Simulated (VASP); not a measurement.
# NbIn2Se3 (P-6m2) in VASP: single point with PBE

Aim: the single point of NbIn2Se3 with PBE.

Program: VASP 6.6.1. These are calculated values, not measurements. Logs are shortened: lines on timing, memory, paths and dates and some standing lists are left out, and cuts for length are marked.

### Step 1. The cell of the first run

The structure is hexagonal, space group P-6m2 (No. 187). Conventional cell: a = 4.585 Å, b = 4.585 Å, c = 9.369 Å, α = 90.00°, β = 90.00°, γ = 120.00°. Within 3.5 Å of Nb (site symmetry -6m2) lie 3 Se at 2.65 Å. In (site symmetry -6m2) has 3 In at 2.65 Å and 6 Se at 3.35 Å within 3.5 Å. In (site symmetry -6m2) has 3 In at 2.65 Å and 6 Se at 3.35 Å within 3.5 Å. Se (site symmetry -6m2) has 2 Se at 2.62 Å and 3 Nb at 2.65 Å within 3.5 Å. Se (site symmetry 3m) has 1 Se at 2.62 Å and 6 In at 3.35 Å within 3.5 Å.

The cell was generated, and may not be a known phase.

### Step 2. Single point, PBE

File INCAR:

```
SYSTEM = NbIn2Se3
PREC = Accurate
ENCUT = 500
EDIFF = 1E-6
ISMEAR = 0
SIGMA = 0.15
LREAL = .False.
LASPH = .True.
NELM = 120
ALGO = Normal
ISIF = 2
LWAVE = .False.
LCHARG = .False.
GGA = PE
NBANDS = 38
GGA_COMPAT = .False.
```

File KPOINTS:

```
regular mesh
0
Gamma
  3 3 2
  0 0 0
```

File POSCAR:

```
NbIn2Se3
1.0
    4.5851205023      0.0000000000      0.0000000000
   -2.2925602511      3.9708308344      0.0000000000
    0.0000000000      0.0000000000      9.3686400618
Nb In Se
1 2 3
Direct
    0.6666666667      0.3333333333      0.0000000000
    0.6666666667      0.3333333333      0.5000000000
    0.3333333333      0.6666666667      0.5000000000
    0.0000000000      0.0000000000      0.0000000000
    0.0000000000      0.0000000000      0.7198682664
    0.0000000000      0.0000000000      0.2801317336
```

Potentials or basis: VASP PAW PBE potentials, release 64 (Nb_sv, In_d, Se).

Started as:

```
cat potpaw_PBE.64/Nb_sv/POTCAR potpaw_PBE.64/In_d/POTCAR potpaw_PBE.64/Se/POTCAR > POTCAR
mpirun -np 1 vasp_std > vasp.out
```

OUTCAR:

```text
SYSTEM = NbIn2Se3
   PREC = Accurate
   ENCUT = 500
   EDIFF = 1E-6
   ISMEAR = 0
   LREAL = .False.
   LASPH = .True.
   NELM = 120
   ISIF = 2
   GGA = PE

 ion  position               nearest neighbor table
   1  0.667  0.333  0.000-   4 2.65   4 2.65   4 2.65
   2  0.667  0.333  0.500-   3 2.65   3 2.65   3 2.65   6 3.35   5 3.35   5 3.35   6 3.35   5 3.35
                             6 3.35
   3  0.333  0.667  0.500-   2 2.65   2 2.65   2 2.65   6 3.35   5 3.35   6 3.35   5 3.35   6 3.35
                             5 3.35
   4  0.000  0.000  0.000-   5 2.62   6 2.62   1 2.65   1 2.65   1 2.65
   5  0.000  0.000  0.720-   4 2.62   3 3.35   2 3.35   3 3.35   2 3.35   2 3.35   3 3.35
   6  0.000  0.000  0.280-   4 2.62   3 3.35   2 3.35   3 3.35   2 3.35   2 3.35   3 3.35

  LATTYP: Found a hexagonal cell.
 ALAT       =     4.5851205023
 C/A-ratio  =     2.0432701948

  Lattice vectors:

 A1 = (   4.5851205023,   0.0000000000,   0.0000000000)
 A2 = (  -2.2925602511,   3.9708308344,   0.0000000000)
 A3 = (   0.0000000000,   0.0000000000,   9.3686400618)

Analysis of symmetry for initial positions (statically):
=====================================================================
 Subroutine PRICEL returns:
 Original cell was already a primitive cell.

 Routine SETGRP: Setting up the symmetry group for a
 hexagonal supercell.

 Subroutine GETGRP returns: Found 12 space group operations
 (whereof 12 operations were pure point group operations)
 out of a pool of 24 trial point group operations.

The static configuration has the point symmetry D_3h.

Analysis of symmetry for dynamics (positions and initial velocities):
=====================================================================
 Subroutine PRICEL returns:
 Original cell was already a primitive cell.

 Routine SETGRP: Setting up the symmetry group for a
 hexagonal supercell.

 Subroutine GETGRP returns: Found 12 space group operations
 (whereof 12 operations were pure point group operations)
 out of a pool of 24 trial point group operations.

The dynamic configuration has the point symmetry D_3h.

 Subroutine INISYM returns: Found 12 space group operations
 (whereof 12 operations are pure point group operations),
 and found     1 'primitive' translations

----------------------------------------------------------------------------------------

                                     Primitive cell

  volume of cell :     170.5724

  direct lattice vectors                    reciprocal lattice vectors
     4.585120502  0.000000000  0.000000000     0.218096776  0.125918232  0.000000000
    -2.292560251  3.970830834  0.000000000     0.000000000  0.251836465  0.000000000
     0.000000000  0.000000000  9.368640062     0.000000000  0.000000000  0.106739078

  length of vectors
     4.585120502  4.585120502  9.368640062     0.251836465  0.251836465  0.106739078

  position of ions in fractional coordinates (direct lattice)
     0.666666667  0.333333333  0.000000000
     0.666666667  0.333333333  0.500000000
     0.333333333  0.666666667  0.500000000
     0.000000000  0.000000000  0.000000000
     0.000000000  0.000000000  0.719868266
     0.000000000  0.000000000  0.280131734

  ion indices of the primitive-cell ions
   primitive index   ion index
                 1           1
                 2           2
                 3           3
                 4           4
                 5           5
                 6           6

----------------------------------------------------------------------------------------

 KPOINTS: regular mesh

Automatic generation of k-mesh.
 Grid dimensions read from file:
 generate k-points for:    3    3    2

 Generating k-lattice:

  Cartesian coordinates                     Fractional coordinates (reciprocal lattice)
     0.072698925  0.041972744  0.000000000     0.333333333 -0.000000000  0.000000000
     0.000000000  0.083945488  0.000000000     0.000000000  0.333333333  0.000000000
     0.000000000  0.000000000  0.053369539     0.000000000  0.000000000  0.500000000

  Length of vectors
     0.083945488  0.083945488  0.053369539

  Shift w.r.t. Gamma in fractional coordinates (k-lattice)
     0.000000000  0.000000000  0.000000000

 Subroutine IBZKPT returns following result:
 ===========================================

 Found      6 irreducible k-points:

 Following reciprocal coordinates:
            Coordinates               Weight
  0.000000  0.000000  0.000000      1.000000
  0.333333  0.000000  0.000000      6.000000
  0.333333  0.333333  0.000000      2.000000
  0.000000  0.000000  0.500000      1.000000
  0.333333  0.000000  0.500000      6.000000
  0.333333  0.333333  0.500000      2.000000
   k-points           NKPTS =      6   k-points in BZ     NKDIM =      6   number of bands    NBANDS=     38
   number of dos      NEDOS =    301   number of ions     NIONS =      6
   total plane-waves  NPLWV =  90720
   dimension x,y,z NGX =    36 NGY =   36 NGZ =   70
   dimension x,y,z NGXF=    72 NGYF=   72 NGZF=  140
   ions per type =               1   2   3
   NGX,Y,Z   is equivalent  to a cutoff of  13.05, 13.05, 12.42 a.u.
   NGXF,Y,Z  is equivalent  to a cutoff of  26.11, 26.11, 24.84 a.u.
 SYSTEM =  NbIn2Se3
   PREC   = accura    normal or accurate (medium, high low for compatibility)
   ISTART =      0    job   : 0-new  1-cont  2-samecut
   ICHARG =      2    charge: 1-file 2-atom 10-const
   ISPIN  =      1    spin polarized calculation?
   LNONCOLLINEAR =      F non collinear calculations
   LSORBIT =      F    spin-orbit coupling
   LASPH  =      T    aspherical Exc in radial PAW
   ENCUT  =  500.0 eV  36.75 Ry    6.06 a.u.   8.36  8.36 17.08*2*pi/ulx,y,z
   NELM   =    120;   NELMIN=  2; NELMDL= -5     # of ELM steps
   EDIFF  = 0.1E-05   stopping-criterion for ELM
   LREAL  =      F    real-space projection
   EDIFFG = 0.1E-04   stopping-criterion for IOM
   NSW    =      0    number of steps for IOM
   IBRION =     -1    ionic relax: 0-MD 1-quasi-New 2-CG
   NFREE  =      0    steps in history (QN), initial steepest desc. (CG)
   ISIF   =      2    stress and relaxation
   ISYM   =      2    0-nonsym 1-usesym 2-fastsym
   POTIM  = 0.5000    time-step for ionic-motion
   TEBEG  =    0.0;   TEEND  =   0.0 temperature during run
   PSTRESS=    0.0 pullay stress
   NELECT =      57.0000    total number of electrons
   NUPDOWN=      -1.0000    fix difference up-down
   EMIN   =  10.00;   EMAX   =-10.00  energy-range for DOS
   EFERMI =   0.00;   METHOD = LEGACY
   ISMEAR =     0;   SIGMA  =   0.15  broadening in eV -4-tet -1-fermi 0-gaus
   EFERMI_NEDOS =   21; number of points for ismear=-14 and -15
   IALGO  =     38    algorithm
   IMIX   =      4    mixing-type and parameters
     AMIX     =   0.40;   BMIX     =  1.00
     AMIX_MAG =   1.60;   BMIX_MAG =  1.00
  volume/ion in A,a.u.               =      28.43       191.85
  Fermi-wavevector in a.u.,A,eV,Ry     =   1.136049  2.146820 17.559764  1.290606
  Thomas-Fermi vector in A             =   2.272754
   LORBIT       =      0    0 simple, 1 ext, 2 COOP (PROOUT), +10 PAW based schemes
   GGA     = PE    functional components
   LHFCALC =     F    Hartree Fock is set to
   AEXX    =    0.0000 exact exchange contribution
   IVDW    =     0    specifies the selected vdW correction
   LEPSILON=     F    determine dielectric tensor
   LRPA    =     F    only Hartree local field effects (RPA)
 non-spin polarized calculation
 Gauss-broadening in eV      SIGMA  =   0.15
  energy-cutoff  :      500.00
  volume of cell :      170.57
 maximum number of plane-waves:      4378
 NGX is ok and might be reduce to    36

 number of electron      57.0000011 magnetization

 Free energy of the ion-electron system (eV)
  ---------------------------------------------------
  ext. energy  EPLUGINS =         0.00000000
  ---------------------------------------------------
  free energy    TOTEN  =       -22.96186887 eV

  energy without entropy =      -22.85669938  energy(sigma->0) =      -22.90928413

 E-fermi :   4.9037     XC(G=0):  -9.2089

 val. band max:        4.8429738789   @ k =   0.0000   0.0000   0.5000
 cond. band min:       4.9282648862   @ k =   0.0000   0.0000   0.0000
 fundamental gap:      0.0852910073
 Fermi energy:         4.9037166877

 k-point     1 :       0.0000    0.0000    0.0000
  band No.  band energies     occupation
      1     -50.9906      2.00000
      2     -27.0940      2.00000
      3     -27.0940      2.00000
      4     -27.0011      2.00000
      5     -10.5933      2.00000
      6     -10.4835      2.00000
[... 30 lines left out ...]
     37       7.5453      0.00000
     38       9.8879      0.00000

 k-point     2 :       0.3333    0.0000    0.0000
  band No.  band energies     occupation
      1     -50.9903      2.00000
      2     -27.1080      2.00000
      3     -27.0971      2.00000
      4     -27.0003      2.00000
      5     -10.7757      2.00000
      6     -10.7355      2.00000
[... 30 lines left out ...]
     37       8.0200      0.00000
     38       8.9110      0.00000

 k-point     3 :       0.3333    0.3333    0.0000
  band No.  band energies     occupation
      1     -50.9901      2.00000
      2     -27.1111      2.00000
      3     -27.1025      2.00000
      4     -26.9999      2.00000
      5     -10.9712      2.00000
      6     -10.5946      2.00000
[... 30 lines left out ...]
     37       9.3558      0.00000
     38       9.5217      0.00000

 k-point     4 :       0.0000    0.0000    0.5000
  band No.  band energies     occupation
      1     -50.9906      2.00000
      2     -27.0940      2.00000
      3     -27.0940      2.00000
      4     -27.0012      2.00000
      5     -10.5932      2.00000
      6     -10.4835      2.00000
[... 30 lines left out ...]
     37       7.5677      0.00000
     38       8.3731      0.00000

 k-point     5 :       0.3333    0.0000    0.5000
  band No.  band energies     occupation
      1     -50.9903      2.00000
      2     -27.1080      2.00000
      3     -27.0971      2.00000
      4     -27.0003      2.00000
      5     -10.7749      2.00000
      6     -10.7355      2.00000
[... 30 lines left out ...]
     37       8.6520      0.00000
     38       8.8142      0.00000

 k-point     6 :       0.3333    0.3333    0.5000
  band No.  band energies     occupation
      1     -50.9901      2.00000
      2     -27.1111      2.00000
      3     -27.1025      2.00000
      4     -26.9999      2.00000
      5     -10.9701      2.00000
      6     -10.5946      2.00000
[... 30 lines left out ...]
     37       8.8781      0.00000
     38       9.9034      0.00000

------------------------ aborting loop because EDIFF is reached ----------------------------------------

  FORCE on cell =-STRESS in cart. coord.  units (eV):
  Direction    XX          YY          ZZ          XY          YZ          ZX
  --------------------------------------------------------------------------------------
  -------------------------------------------------------------------------------------
  Total        0.0305846      0.0305846      0.0356242      0.0000000      0.0000000     -0.0000000
  in kB        0.2872795      0.2872795      0.3346166      0.0000000      0.0000000     -0.0000000
  external PRESSURE =       0.3030585 kB  Pullay stress =       0.0000000 kB

 VOLUME and BASIS-vectors are now :
 -----------------------------------------------------------------------------
  energy-cutoff  :      500.00
  volume of cell :      170.57
      direct lattice vectors                 reciprocal lattice vectors
     4.585120502  0.000000000  0.000000000     0.218096776  0.125918232  0.000000000
    -2.292560251  3.970830834  0.000000000     0.000000000  0.251836465  0.000000000
     0.000000000  0.000000000  9.368640062     0.000000000  0.000000000  0.106739078

 POSITION                                       TOTAL-FORCE (eV/Angst)
 -----------------------------------------------------------------------------------
      2.29256      1.32361      0.00000        -0.000000      0.000000      0.000000
      2.29256      1.32361      4.68432        -0.000000      0.000000      0.000000
     -0.00000      2.64722      4.68432         0.000000     -0.000000      0.000000
      0.00000      0.00000      0.00000         0.000000     -0.000000      0.000000
      0.00000      0.00000      6.74419         0.000000     -0.000000      0.025292
      0.00000      0.00000      2.62445         0.000000     -0.000000     -0.025292
 -----------------------------------------------------------------------------------
    total drift:                               -0.000000      0.000000      0.000000

  FREE ENERGIE OF THE ION-ELECTRON SYSTEM (eV)
  ---------------------------------------------------
  free  energy   TOTEN  =       -22.9618688737 eV

  energy  without entropy=      -22.8566993808  energy(sigma->0) =      -22.90928413
```

Wall time 53 s (1 thread of Intel Xeon 8481C, shared host); peak memory 0.3 GiB.

What came out:

| Quantity | Value |
| --- | --- |
| Free energy | -22.9619 eV |
| Pressure | 0.0 GPa |
| Largest force | 0.025 eV/Å |
| Band gap on the k mesh | zero (an odd number of electrons rules out a gap without spin polarisation) |

Forces on the atoms (eV/Å):
```
Nb   0.000  0.000  0.000
In   0.000  0.000  0.000
In   0.000  0.000  0.000
Se   0.000  0.000  0.000
Se   0.000  0.000  0.025
Se   0.000  0.000 -0.025
```

Levels at points of the mesh, in eV from the Fermi level:
| k point | band 26 | band 27 | band 28 | band 29 | band 30 | band 31 |
| --- | --- | --- | --- | --- | --- | --- |
| (0.00, 0.00, 0.00) | -1.67 | -0.28 | 0.02 | 0.02 | 0.59 | 0.59 |
| (0.00, 0.00, 0.50) | -1.35 | -0.49 | -0.06 | -0.06 | 0.63 | 0.63 |

Caveat: the k points lie up to 0.53 Å⁻¹ apart, too coarse for converged energies and pressures of a metal; spin-orbit coupling is left out, which moves the levels of the heavy elements; an odd number of electrons without spin polarisation forces a metal; a magnetic or distorted state may lie lower.

The gap in the log of VASP goes by the Fermi energy; the results here count the filled bands.